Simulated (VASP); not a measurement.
Write the native input for VASP 6.6.1 that does the following.

```
Task                   : single point
Functional             : PBE
Potentials or basis    : VASP PAW PBE potentials, release 64 (Sn_d)
Cutoff                 : 500 eV
k mesh                 : 12 × 12 × 12
Occupations            : gaussian, width 0.1 eV
Spin                   : no spin polarisation
Dipole correction      : no
Further INCAR settings : ALGO = Normal; EDIFF = 1e-06; NBANDS = 21
```

The structure of Sn lies in POSCAR:

```
Sn
1.0
    0.0000000000      3.3219365120      3.3219365120
    3.3219365120      0.0000000000      3.3219365120
    3.3219365120      3.3219365120      0.0000000000
Sn
2
Direct
    0.5000000000      0.5000000000      0.5000000000
    0.7500000000      0.7500000000      0.7500000000
```

This isn't the form of Sn at room conditions, which is tetragonal (white tin).

This cell differs from its parent crystal: strained.

The input as run:

INCAR

```
SYSTEM = Sn
PREC = Accurate
ENCUT = 500
EDIFF = 1E-6
ISMEAR = 0
SIGMA = 0.1
LREAL = .False.
LASPH = .True.
NELM = 120
ALGO = Normal
ISIF = 2
LWAVE = .False.
LCHARG = .True.
GGA = PE
LELF = .True.
LVHAR = .True.
NBANDS = 21
GGA_COMPAT = .False.
```

KPOINTS

```
regular mesh
0
Gamma
  12 12 12
  0 0 0
```

Potentials or basis: VASP PAW PBE potentials, release 64 (Sn_d).

Run with:

```console
$ cat potpaw_PBE.64/Sn_d/POTCAR > POTCAR
$ mpirun -np 1 vasp_std > vasp.out
```

It gave:

* Pressure: 0.2 GPa
* Band gap on the k mesh: zero (bands 14 and 15 overlap by 0.22 eV)

Caveat: the cell differs from its parent crystal (strained); spin-orbit coupling is left out, which moves the levels of the heavy elements.

Wall time 2.5 min on 1 thread of Intel Xeon 8259CL, with other jobs on the host, peak memory 0.24 GiB.
